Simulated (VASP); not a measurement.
Write the native input for VASP 6.6.1 that does the following.

- Task: electric field gradients
- Functional: PBE
- Potentials or basis: VASP PAW PBE potentials, release 64 (Sr_sv, Ca_sv, La, Bi_d, O)
- Cutoff: 520 eV
- k mesh: 4 × 4 × 3
- Occupations: fermi-dirac, width 0.02 eV
- Spin: no spin polarisation
- Dipole correction: no
- Further INCAR settings: LREAL = Auto; ALGO = Normal; EDIFF = 1e-08; NBANDS = 98

The structure of SrCaLaBiO6 lies in POSCAR:

```
SrCaLaBiO6
1.0
    5.9770581500      0.0000000000      0.0000000000
    0.0000000000      5.9770581500      0.0000000000
    0.0000000000      0.0000000000      8.6365526100
Sr Ca La Bi O
2 2 2 2 12
Direct
    0.5000000000      0.0000000000      0.2500000000
    0.0000000000      0.5000000000      0.7500000000
    0.0000000000      0.0000000000      0.5000000000
    0.5000000000      0.5000000000      0.0000000000
    0.0000000000      0.5000000000      0.2500000000
    0.5000000000      0.0000000000      0.7500000000
    0.0000000000      0.0000000000      0.0000000000
    0.5000000000      0.5000000000      0.5000000000
    0.0000000000      0.0000000000      0.2436424300
    0.5000000000      0.5000000000      0.2563575700
    0.0000000000      0.0000000000      0.7563575700
    0.5000000000      0.5000000000      0.7436424300
    0.3200068300      0.1570179000      0.9866228900
    0.6799931700      0.8429821000      0.9866228900
    0.8429821000      0.3200068300      0.0133771100
    0.1570179000      0.6799931700      0.0133771100
    0.8200068300      0.3429821000      0.4866228900
    0.1799931700      0.6570179000      0.4866228900
    0.3429821000      0.1799931700      0.5133771100
    0.6570179000      0.8200068300      0.5133771100
```

The input as run:

INCAR

```
SYSTEM = SrCaLaBiO6
ALGO = Normal ; EDIFF = 1E-8
ENCUT = 520 ; GGA = PE
ISIF = 2 ; ISMEAR = -1
LASPH = .True. ; LCHARG = .False.
LEFG = .True. ; LREAL = Auto
LWAVE = .False. ; NBANDS = 98
NELM = 80 ; PREC = Accurate
SIGMA = 0.02
```

KPOINTS

```
k-points
0
Gamma
  4 4 3
  0 0 0
```

Potentials or basis: VASP PAW PBE potentials, release 64 (Sr_sv, Ca_sv, La, Bi_d, O).

Command:

```bash
$ cat potpaw_PBE.64/Sr_sv/POTCAR potpaw_PBE.64/Ca_sv/POTCAR potpaw_PBE.64/La/POTCAR potpaw_PBE.64/Bi_d/POTCAR potpaw_PBE.64/O/POTCAR > POTCAR
$ mpirun -np 1 vasp_std > vasp.out
```

It gave:

```json
{
  "Pressure": "-0.9 GPa",
  "Largest force": "0.159 eV/Å",
  "Band gap on the k mesh": "2.04 eV",
  "Largest electric field gradient by atom": "Sr -84.8; Ca -14.1; La +318.0; Bi -57.4; O +62.8, +85.0 (each value once) V/Å²"
}
```

Caveat: without QUAD_EFG the Cq values of the log hold for a quadrupole moment of 1 mb, not for the nuclei; spin-orbit coupling is left out, which moves the levels of the heavy elements.

Wall time 19 min on 1 thread of Intel(R) Xeon(R) Processor (Emerald Rapids), with other jobs on the host, peak memory 0.52 GiB.
